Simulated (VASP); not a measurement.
Here is a VASP 6.6.1 calculation.

The input INCAR:

```
SYSTEM = Sc3BN2
PREC = Accurate
ENCUT = 520
EDIFF = 1E-6
ISMEAR = 0
SIGMA = 0.1
LREAL = .False.
LASPH = .True.
NELM = 60
ALGO = Normal
ISIF = 2
LWAVE = .False.
LCHARG = .True.
GGA = PE
LELF = .True.
LVHAR = .True.
NBANDS = 32
```

File KPOINTS:

```
Automatic mesh
0
Gamma
  8 8 10
  0 0 0
```

POSCAR

```
Sc3BN2
1.0
    4.8469993968      0.0000000000      0.0000000000
    0.0000000000      4.8469993968      0.0000000000
    0.0000000000      0.0000000000      4.2743499365
Sc B N
3 1 2
Direct
    0.5000000000      0.0000000000      0.5000000000
    0.0000000000      0.5000000000      0.5000000000
    0.0000000000      0.0000000000      0.0000000000
    0.0000000000      0.0000000000      0.5000000000
    0.5000000000      0.0000000000      0.0000000000
    0.0000000000      0.5000000000      0.0000000000
```

Potentials or basis: VASP PAW PBE potentials, release 64 (Sc_sv, B, N).

The run is started by

```sh
$ cat potpaw_PBE.64/Sc_sv/POTCAR potpaw_PBE.64/B/POTCAR potpaw_PBE.64/N/POTCAR > POTCAR
$ mpirun -np 1 vasp_std > vasp.out
```

Problem. Estimate the band gap on the k mesh.

Solution. Zero (bands 23 and 24 overlap by 1.65 eV).

Problem. What does it give for the pressure?

Solution. 0.4 GPa.

Stress tensor (GPa, compression positive):
```
0.10 0.00 0.00
0.00 0.10 0.00
0.00 0.00 0.88
```

Time and hardware: the PBE single point behind this (6 atoms in its input) took 5.5 min of wall time on one MPI rank of Intel Xeon Platinum 8375C (Ice Lake). The host was shared with other jobs.
